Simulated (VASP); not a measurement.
# Rh (Im-3m) in VASP: further runs, part 2 of 2

VASP 6.6.1.

## Step 4: Electric field gradients, PBEsol

This run uses another cell than the first one, of 14.47 Å³/atom, 0.976 times its volume.

The input, INCAR:

```
ALGO = Normal
EDIFF = 1E-8
ENCUT = 520
GGA = PS
ISIF = 2
ISMEAR = -1
LASPH = True
LCHARG = False
LEFG = True
LREAL = False
LWAVE = False
NBANDS = 14
NELM = 60
PREC = Accurate
SIGMA = 0.05
```

The input, KPOINTS:

```
k-points
0
Gamma
  16 16 16
```

The input, POSCAR:

```
Rh
1.0
   -1.5352276116      1.5352276116      1.5352276116
    1.5352276116     -1.5352276116      1.5352276116
    1.5352276116      1.5352276116     -1.5352276116
Rh
1
Direct
    0.0000000000      0.0000000000      0.0000000000
```

Potentials or basis: VASP PAW PBE potentials, release 64 (Rh_pv).

On the command line:

```bash
cat potpaw_PBE.64/Rh_pv/POTCAR > POTCAR
mpirun -np 1 vasp_std > vasp.out
```

OUTCAR:

```text
EDIFF = 1E-8
   ENCUT = 520
   GGA = PS
   ISIF = 2
   ISMEAR = -1
   LASPH = True
   LREAL = False
   NELM = 60
   PREC = Accurate

 ion  position               nearest neighbor table
   1  0.000  0.000  0.000-

  LATTYP: Found a body centered cubic cell.
 ALAT       =     3.0704552232

  Lattice vectors:

 A1 = (  -1.5352276116,   1.5352276116,   1.5352276116)
 A2 = (   1.5352276116,  -1.5352276116,   1.5352276116)
 A3 = (   1.5352276116,   1.5352276116,  -1.5352276116)

Analysis of symmetry for initial positions (statically):
=====================================================================
 Subroutine PRICEL returns:
 Original cell was already a primitive cell.

 Routine SETGRP: Setting up the symmetry group for a
 body centered cubic supercell.

[... 588 lines left out ...]
  external PRESSURE =     -99.3556802 kB  Pullay stress =       0.0000000 kB

 VOLUME and BASIS-vectors are now :
 -----------------------------------------------------------------------------
  energy-cutoff  :      520.00
  volume of cell :       14.47
      direct lattice vectors                 reciprocal lattice vectors
    -1.535227612  1.535227612  1.535227612     0.000000000  0.325684606  0.325684606
     1.535227612 -1.535227612  1.535227612     0.325684606  0.000000000  0.325684606
     1.535227612  1.535227612 -1.535227612     0.325684606  0.325684606  0.000000000

 POSITION                                       TOTAL-FORCE (eV/Angst)
 -----------------------------------------------------------------------------------
      0.00000      0.00000      0.00000        -0.000000      0.000000      0.000000
 -----------------------------------------------------------------------------------
    total drift:                                0.000000     -0.000000      0.000000

  FREE ENERGIE OF THE ION-ELECTRON SYSTEM (eV)
  ---------------------------------------------------
  free  energy   TOTEN  =        -7.7389459808 eV

  energy  without entropy=       -7.7150568383  energy(sigma->0) =       -7.72700141

 Electric field gradients (V/A^2)
---------------------------------------------------------------------
 ion       V_xx      V_yy      V_zz      V_xy      V_xz      V_yz
---------------------------------------------------------------------
   1       0.000    -0.000     0.000    -0.000    -0.000    -0.000
---------------------------------------------------------------------

 Electric field gradients after diagonalization (V/A^2)
 (convention: |V_zz| > |V_xx| > |V_yy|)
----------------------------------------------------------------------
 ion       V_xx      V_yy      V_zz     asymmetry (V_yy - V_xx)/ V_zz
----------------------------------------------------------------------
   1       0.000     0.000    -0.000       0.000
----------------------------------------------------------------------

           NMR quadrupolar parameters

 Cq : quadrupolar parameter    Cq=e*Q*V_zz/h
 eta: asymmetry parameters     (V_yy - V_xx)/ V_zz
 Q  : nuclear electric quadrupole moment in mb (millibarn)
----------------------------------------------------------------------
 ion       Cq(MHz)       eta       Q (mb)
----------------------------------------------------------------------
   1      -0.000       0.000       1.000
----------------------------------------------------------------------
```

OSZICAR:

```text
N       E                     dE             d eps       ncg     rms          rms(c)
DAV:   1     0.119002988083E+03    0.11900E+03   -0.87397E+03  4076   0.114E+03
DAV:   2    -0.671763067051E+01   -0.12572E+03   -0.12033E+03  4474   0.337E+02
DAV:   3    -0.826908382544E+01   -0.15515E+01   -0.15477E+01  4924   0.413E+01
DAV:   4    -0.827523209031E+01   -0.61483E-02   -0.61471E-02  4786   0.266E+00
DAV:   5    -0.827529059871E+01   -0.58508E-04   -0.58508E-04  4934   0.229E-01    0.100E+01
DAV:   6    -0.775738907144E+01    0.51790E+00   -0.98099E-01  4450   0.129E+01    0.336E+00
DAV:   7    -0.774278998082E+01    0.14599E-01   -0.18358E-02  5026   0.139E+00    0.166E+00
DAV:   8    -0.773902375263E+01    0.37662E-02   -0.33242E-03  4336   0.765E-01    0.136E-01
DAV:   9    -0.773894223416E+01    0.81518E-04   -0.89946E-05  4792   0.130E-01    0.239E-02
DAV:  10    -0.773894603775E+01   -0.38036E-05   -0.22478E-06  4582   0.175E-02    0.207E-03
DAV:  11    -0.773894600860E+01    0.29147E-07   -0.81988E-08  4918   0.350E-03    0.361E-04
DAV:  12    -0.773894598427E+01    0.24336E-07   -0.39232E-09  2792   0.878E-04    0.393E-05
DAV:  13    -0.773894598079E+01    0.34811E-08   -0.14261E-10  2294   0.149E-04
   1 F= -.77389460E+01 E0= -.77270014E+01  d E =-.238891E-01
```

stdout:

```text
POSCAR found type information on POSCAR Rh
 POSCAR found :  1 types and       1 ions
 scaLAPACK will be used
 -----------------------------------------------------------------------------
|                                                                             |
|                                                                             |
|     You enforced a specific xc type in the INCAR file but a different       |
|     I HOPE YOU KNOW WHAT YOU ARE DOING!                                     |
|                                                                             |
 -----------------------------------------------------------------------------

 LDA part: xc-table for (Slater+PW92), standard interpolation
 POSCAR, INCAR and KPOINTS ok, starting setup
 FFT: planning ... GRIDC
 FFT: planning ... GRID_SOFT
 FFT: planning ... GRID
 WAVECAR not read
 entering main loop
ion   1
```

Run time: 9.9 s. Hardware: 1 thread of Intel Xeon 6975P-C (Granite Rapids), shared host; peak memory 0.14 GiB.

What came out:

| Quantity | Value |
| --- | --- |
| Free energy | -7.7389 eV |
| Pressure | -9.9 GPa |

Levels at points of the mesh, in eV from the Fermi level:
| k point | band 4 | band 5 | band 6 | band 7 | band 8 | band 9 | band 10 | band 11 |
| --- | --- | --- | --- | --- | --- | --- | --- | --- |
| (0.00, 0.00, 0.00) | -7.50 | -2.76 | -2.76 | -2.76 | -0.41 | -0.41 | 18.37 | 18.37 |
| (0.50, 0.00, 0.00) | -5.57 | -4.20 | -0.48 | -0.08 | 1.28 | 1.53 | 8.96 | 14.50 |
| (0.50, 0.50, 0.50) | -5.53 | -5.53 | 1.05 | 1.05 | 1.05 | 9.24 | 9.24 | 9.24 |

Caveat: without QUAD_EFG the Cq values of the log hold for a quadrupole moment of 1 mb, not for the nuclei; the PAW data sets were made with another functional, which shifts forces and pressure a little.

## Step 5: Overview

| level | potentials or basis | cell | gap on the mesh (eV) | pressure (GPa) |
| --- | --- | --- | --- | --- |
| PBE | VASP PAW PBE potentials, release 64 (Rh_pv) | a = 2.681 Å, angles 109.5°, 1 atom | none | -5.4 |
| LDA | VASP PAW LDA potentials, release 64 (Rh_pv) | a = 2.659 Å, angles 109.5°, 1 atom | none | -14.8 |
| PBEsol | VASP PAW PBE potentials, release 64 (Rh_pv) | a = 2.659 Å, angles 109.5°, 1 atom | none | -9.9 |

Alike in all rows: task electric field gradients; no spin polarisation; k mesh 16 × 16 × 16; cutoff (eV) 520; smearing fermi-dirac 0.05 eV.

Caveats: the PAW data sets were made with another functional, which shifts forces and pressure a little (some runs).

Absolute energies hang on the potentials; compare differences alone.
